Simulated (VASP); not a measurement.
# SrAlO in VASP: a series of runs

SrAlO is run at these levels: PBE; tasks: relaxation of cell and atoms, single point.

Everything below comes from runs of VASP 6.6.1. Logs are shortened: lines on timing, memory, paths and dates and some standing lists are left out, and cuts for length are marked.

## Step 1: The cell of the first run

It takes space group P4/nmm (No. 129, tetragonal). Conventional cell: a = 3.602 Å, b = 3.602 Å, c = 10.233 Å, α = 90.00°, β = 90.00°, γ = 90.00°. Sr (site symmetry 4mm) has 8 Sr at 3.60 to 4.29 Å and 5 Al at 3.62 to 4.22 Å and 4 O at 3.84 Å within 4.7 Å. Within 2.6 Å of Al (site symmetry 4mm) lie 4 O at 1.98 Å. O (site symmetry -4m2) has 4 Al at 1.98 Å and 4 O at 2.55 Å within 2.6 Å.

The cell was built from a structure type or drawn by symmetry, and may not be a known phase.

## Step 2: Relaxation of cell and atoms, PBE

INCAR

```
SYSTEM = SrAlO
ALGO = Normal
EDIFF = 1E-7
EDIFFG = -0.01
ENCUT = 600
GGA = PE
IBRION = 2
ISIF = 3
ISMEAR = 0
LASPH = .True.
LCHARG = .False.
LREAL = .False.
LWAVE = .False.
NELM = 60
NSW = 100
PREC = Accurate
SIGMA = 0.1
```

KPOINTS

```
k-points
0
Gamma
  10 10 4
  0 0 0
```

POSCAR

```
SrAlO
1.0
    3.6024586248      0.0000000000      0.0000000000
    0.0000000000      3.6024586248      0.0000000000
    0.0000000000      0.0000000000     10.2334550943
Sr Al O
2 2 2
Direct
    0.5000000000      0.0000000000      0.6685339887
    0.0000000000      0.5000000000      0.3314660113
    0.5000000000      0.0000000000      0.0807282552
    0.0000000000      0.5000000000      0.9192717448
    0.5000000000      0.5000000000      0.0000000000
    0.0000000000      0.0000000000      0.0000000000
```

Potentials or basis: VASP PAW PBE potentials, release 64 (Sr_sv, Al, O).

On the command line:

```
$ cat potpaw_PBE.64/Sr_sv/POTCAR potpaw_PBE.64/Al/POTCAR potpaw_PBE.64/O/POTCAR > POTCAR
$ mpirun -np 1 vasp_std > vasp.out
```

OUTCAR:

```text
SYSTEM = SrAlO
   EDIFF = 1E-7
   EDIFFG = -0.01
   ENCUT = 600
   GGA = PE
   IBRION = 2
   ISIF = 3
   ISMEAR = 0
   LASPH = .True.
   LREAL = .False.
   NELM = 60
   NSW = 100
   PREC = Accurate

 ion  position               nearest neighbor table
   1  0.500  0.000  0.669-   4 3.62   4 3.62   4 3.62   4 3.62   3 4.22   2 4.29   2 4.29   2 4.29
                             2 4.29
   2  0.000  0.500  0.331-   3 3.62   3 3.62   3 3.62   3 3.62   4 4.22   1 4.29   1 4.29   1 4.29
                             1 4.29
   3  0.500  0.000  0.081-   5 1.98   6 1.98   5 1.98   6 1.98   4 3.04   4 3.04   4 3.04   4 3.04
                             2 3.62   2 3.62   2 3.62   2 3.62   1 4.22
   4  0.000  0.500  0.919-   5 1.98   6 1.98   6 1.98   5 1.98   3 3.04   3 3.04   3 3.04   3 3.04
                             1 3.62   1 3.62   1 3.62   1 3.62   2 4.22
   5  0.500  0.500  0.000-   3 1.98   4 1.98   3 1.98   4 1.98
   6  0.000  0.000  0.000-   3 1.98   4 1.98   4 1.98   3 1.98

  LATTYP: Found a simple tetragonal cell.
 ALAT       =     3.6024586248
 C/A-ratio  =     2.8406863645

  Lattice vectors:

 A1 = (   3.6024586248,   0.0000000000,   0.0000000000)
 A2 = (   0.0000000000,   3.6024586248,   0.0000000000)
 A3 = (   0.0000000000,   0.0000000000,  10.2334550943)

Analysis of symmetry for initial positions (statically):
=====================================================================
 Subroutine PRICEL returns:
 Original cell was already a primitive cell.

 Routine SETGRP: Setting up the symmetry group for a
 simple tetragonal supercell.

 Subroutine GETGRP returns: Found 16 space group operations
 (whereof  8 operations were pure point group operations)
 out of a pool of 16 trial point group operations.

The static configuration has the point symmetry D_2d.
 The point group associated with its full space group is D_4h.

Analysis of symmetry for dynamics (positions and initial velocities):
=====================================================================
 Subroutine PRICEL returns:
 Original cell was already a primitive cell.

 Routine SETGRP: Setting up the symmetry group for a
 simple tetragonal supercell.

 Subroutine GETGRP returns: Found 16 space group operations
 (whereof  8 operations were pure point group operations)
 out of a pool of 16 trial point group operations.

The dynamic configuration has the point symmetry D_2d.
 The point group associated with its full space group is D_4h.

 Subroutine INISYM returns: Found 16 space group operations
 (whereof  8 operations are pure point group operations),
 and found     1 'primitive' translations

----------------------------------------------------------------------------------------

                                     Primitive cell

  volume of cell :     132.8068

  direct lattice vectors                    reciprocal lattice vectors
     3.602458625  0.000000000  0.000000000     0.277588199  0.000000000  0.000000000
     0.000000000  3.602458625  0.000000000     0.000000000  0.277588199  0.000000000
     0.000000000  0.000000000 10.233455094     0.000000000  0.000000000  0.097718707

  length of vectors
     3.602458625  3.602458625 10.233455094     0.277588199  0.277588199  0.097718707

  position of ions in fractional coordinates (direct lattice)
     0.500000000  0.000000000  0.668533989
     0.000000000  0.500000000  0.331466011
     0.500000000  0.000000000  0.080728255
     0.000000000  0.500000000  0.919271745
     0.500000000  0.500000000  0.000000000
     0.000000000  0.000000000  0.000000000

  ion indices of the primitive-cell ions
   primitive index   ion index
                 1           1
                 2           2
                 3           3
                 4           4
                 5           5
                 6           6

----------------------------------------------------------------------------------------

 KPOINTS: k-points

Automatic generation of k-mesh.
 Grid dimensions read from file:
 generate k-points for:   10   10    4

 Generating k-lattice:

  Cartesian coordinates                     Fractional coordinates (reciprocal lattice)
     0.027758820  0.000000000  0.000000000     0.100000000  0.000000000  0.000000000
     0.000000000  0.027758820  0.000000000     0.000000000  0.100000000  0.000000000
     0.000000000  0.000000000  0.024429677     0.000000000  0.000000000  0.250000000

  Length of vectors
     0.027758820  0.027758820  0.024429677

  Shift w.r.t. Gamma in fractional coordinates (k-lattice)
     0.000000000  0.000000000  0.000000000

 Subroutine IBZKPT returns following result:
 ===========================================

 Found     63 irreducible k-points:

 Following reciprocal coordinates:
            Coordinates               Weight
  0.000000  0.000000  0.000000      1.000000
  0.100000  0.000000  0.000000      4.000000
  0.200000  0.000000  0.000000      4.000000
  0.300000  0.000000  0.000000      4.000000
  0.400000  0.000000  0.000000      4.000000
  0.500000  0.000000  0.000000      2.000000
[... 16 lines left out ...]
  0.100000  0.000000  0.250000      8.000000
  0.200000  0.000000  0.250000      8.000000
 [... further k-points ...]
   k-points           NKPTS =     63   k-points in BZ     NKDIM =     63   number of bands    NBANDS=     23
   number of dos      NEDOS =    301   number of ions     NIONS =      6
   total plane-waves  NPLWV =  75600
   dimension x,y,z NGX =    30 NGY =   30 NGZ =   84
   dimension x,y,z NGXF=    60 NGYF=   60 NGZF=  168
   ions per type =               2   2   2
   NGX,Y,Z   is equivalent  to a cutoff of  13.84, 13.84, 13.65 a.u.
   NGXF,Y,Z  is equivalent  to a cutoff of  27.69, 27.69, 27.29 a.u.
 SYSTEM =  SrAlO
   PREC   = accura    normal or accurate (medium, high low for compatibility)
   ISTART =      0    job   : 0-new  1-cont  2-samecut
   ICHARG =      2    charge: 1-file 2-atom 10-const
   ISPIN  =      1    spin polarized calculation?
   LNONCOLLINEAR =      F non collinear calculations
   LSORBIT =      F    spin-orbit coupling
   LASPH  =      T    aspherical Exc in radial PAW
   ENCUT  =  600.0 eV  44.10 Ry    6.64 a.u.   7.20  7.20 20.44*2*pi/ulx,y,z
   NELM   =     60;   NELMIN=  2; NELMDL= -5     # of ELM steps
   EDIFF  = 0.1E-06   stopping-criterion for ELM
   LREAL  =      F    real-space projection
   EDIFFG = -.1E-01   stopping-criterion for IOM
   NSW    =    100    number of steps for IOM
   IBRION =      2    ionic relax: 0-MD 1-quasi-New 2-CG
   NFREE  =      1    steps in history (QN), initial steepest desc. (CG)
   ISIF   =      3    stress and relaxation
   ISYM   =      2    0-nonsym 1-usesym 2-fastsym
   POTIM  = 0.5000    time-step for ionic-motion
   TEBEG  =    0.0;   TEEND  =   0.0 temperature during run
   PSTRESS=    0.0 pullay stress
   NELECT =      38.0000    total number of electrons
   NUPDOWN=      -1.0000    fix difference up-down
   EMIN   =  10.00;   EMAX   =-10.00  energy-range for DOS
   EFERMI =   0.00;   METHOD = LEGACY
   ISMEAR =     0;   SIGMA  =   0.10  broadening in eV -4-tet -1-fermi 0-gaus
   EFERMI_NEDOS =   21; number of points for ismear=-14 and -15
   IALGO  =     38    algorithm
   IMIX   =      4    mixing-type and parameters
     AMIX     =   0.40;   BMIX     =  1.00
     AMIX_MAG =   1.60;   BMIX_MAG =  1.00
  volume/ion in A,a.u.               =      22.13       149.37
  Fermi-wavevector in a.u.,A,eV,Ry     =   1.078771  2.038582 15.833738  1.163747
  Thomas-Fermi vector in A             =   2.214718
   LORBIT       =      0    0 simple, 1 ext, 2 COOP (PROOUT), +10 PAW based schemes
   GGA     = PE    functional components
   LHFCALC =     F    Hartree Fock is set to
   AEXX    =    0.0000 exact exchange contribution
   IVDW    =     0    specifies the selected vdW correction
   LEPSILON=     F    determine dielectric tensor
   LRPA    =     F    only Hartree local field effects (RPA)
 conjugate gradient relaxation of ions
 non-spin polarized calculation
 Gauss-broadening in eV      SIGMA  =   0.10
  energy-cutoff  :      600.00
  volume of cell :      132.81
 maximum number of plane-waves:      4460
 NGX is ok and might be reduce to    30
   NGX = 15   NGY = 15   NGZ = 41

--------------------------------------- Ionic step        1  -------------------------------------------

 number of electron      37.9999993 magnetization

 Free energy of the ion-electron system (eV)
  ---------------------------------------------------
  ext. energy  EPLUGINS =         0.00000000
  ---------------------------------------------------
  free energy    TOTEN  =       -29.33504779 eV

  energy without entropy =      -29.33040222  energy(sigma->0) =      -29.33272501

------------------------ aborting loop because EDIFF is reached ----------------------------------------

  FORCE on cell =-STRESS in cart. coord.  units (eV):
  Direction    XX          YY          ZZ          XY          YZ          ZX
  --------------------------------------------------------------------------------------
  -------------------------------------------------------------------------------------
  Total       -0.2608242     -0.2608242      0.3666779      0.0000000      0.0000000      0.0000000
  in kB       -3.1465755     -3.1465755      4.4235920      0.0000000      0.0000000      0.0000000
  external PRESSURE =      -0.6231864 kB  Pullay stress =       0.0000000 kB
[... 185 lines left out ...]
  energy  without entropy=      -29.3332159130  energy(sigma->0) =      -29.33541352

--------------------------------------- Ionic step        6  -------------------------------------------

 number of electron      37.9999995 magnetization

 Free energy of the ion-electron system (eV)
  ---------------------------------------------------
  ext. energy  EPLUGINS =         0.00000000
  ---------------------------------------------------
  free energy    TOTEN  =       -29.33770759 eV

  energy without entropy =      -29.33333944  energy(sigma->0) =      -29.33552352

 E-fermi :   4.3480     XC(G=0):  -8.9210

 val. band max:        4.3401804014   @ k =   0.1000   0.1000   0.5000
 cond. band min:       4.3847357776   @ k =   0.4000   0.4000   0.0000
 fundamental gap:      0.0445553762
 Fermi energy:         4.3480104857

 k-point     1 :       0.0000    0.0000    0.0000
  band No.  band energies     occupation
      1     -31.9934      2.00000
      2     -31.9852      2.00000
      3     -17.5354      2.00000
      4     -15.1035      2.00000
      5     -14.0477      2.00000
      6     -13.9369      2.00000
[... 613 lines left out ...]
     22       5.8063      0.00000
     23       6.2337      0.00000

 [... further k-points ...]

------------------------ aborting loop because EDIFF is reached ----------------------------------------

  FORCE on cell =-STRESS in cart. coord.  units (eV):
  Direction    XX          YY          ZZ          XY          YZ          ZX
  --------------------------------------------------------------------------------------
  -------------------------------------------------------------------------------------
  Total        0.0016026      0.0016026     -0.0050040      0.0000000     -0.0000000      0.0000000
  in kB        0.0192643      0.0192643     -0.0601532      0.0000000     -0.0000000      0.0000000
  external PRESSURE =      -0.0072082 kB  Pullay stress =       0.0000000 kB
[... 21 lines left out ...]
  FREE ENERGIE OF THE ION-ELECTRON SYSTEM (eV)
  ---------------------------------------------------
  free  energy   TOTEN  =       -29.3377075922 eV

  energy  without entropy=      -29.3333394435  energy(sigma->0) =      -29.33552352

 reached required accuracy - stopping structural energy minimisation
```

It took 23 min on 1 thread of Intel Xeon Platinum 8175M at 2.50GHz (Skylake/Cascade Lake), shared host; peak memory 0.43 GiB.

Results:

```yaml
Free_energy: -29.3377 eV
Relaxed_volume: 22.21 Å³/atom
Relaxed_cell: a = 3.593 Å, b = 3.593 Å, c = 10.326 Å, α = 90.00°, β = 90.00°, γ = 90.00°
Space_group_after_relaxing_to_0.1_Å: P4/nmm (No. 129)
Energy_gained_by_relaxing: 0.4 meV/atom
Ionic_steps: 6
Pressure_after_relaxing: 0.0 GPa
Largest_force_after_relaxing: 0.006 eV/Å
Band_gap_on_the_k_mesh: zero (bands 19 and 20 overlap by 1.46 eV)
```

Forces in eV/Å, atoms in the order of the input:
```
Sr   0.000  0.000  0.003
Sr   0.000  0.000 -0.003
Al   0.000  0.000 -0.006
Al   0.000  0.000  0.006
O    0.000  0.000  0.000
O    0.000  0.000  0.000
```

Step by step:
```tsv
step	energy change (eV)	largest force (eV/Å)	pressure (GPa)	volume (Å³)
1	0.0000	0.0377	-0.06	132.81
2	-0.0016	0.0215	0.11	132.64
3	-0.0020	0.0093	0.24	132.52
4	-0.0026	0.0349	0.01	133.15
5	-0.0026	0.0367	0.00	133.20
6	-0.0027	0.0056	0.00	133.28
```

Final structure:
```yaml
crystal:
  lattice:
    - [3.59261, 0.00000, 0.00000]
    - [0.00000, 3.59261, 0.00000]
    - [0.00000, 0.00000, 10.32646]
  atoms:
    - { symbol: Sr, position: [0.50000, 0.00000, 0.66859] }
    - { symbol: Sr, position: [0.00000, 0.50000, 0.33141] }
    - { symbol: Al, position: [0.50000, 0.00000, 0.08006] }
    - { symbol: Al, position: [0.00000, 0.50000, 0.91994] }
    - { symbol: O, position: [0.50000, 0.50000, 0.00000] }
    - { symbol: O, position: [0.00000, 0.00000, 0.00000] }
```

(Continued in part 2 of 3.)
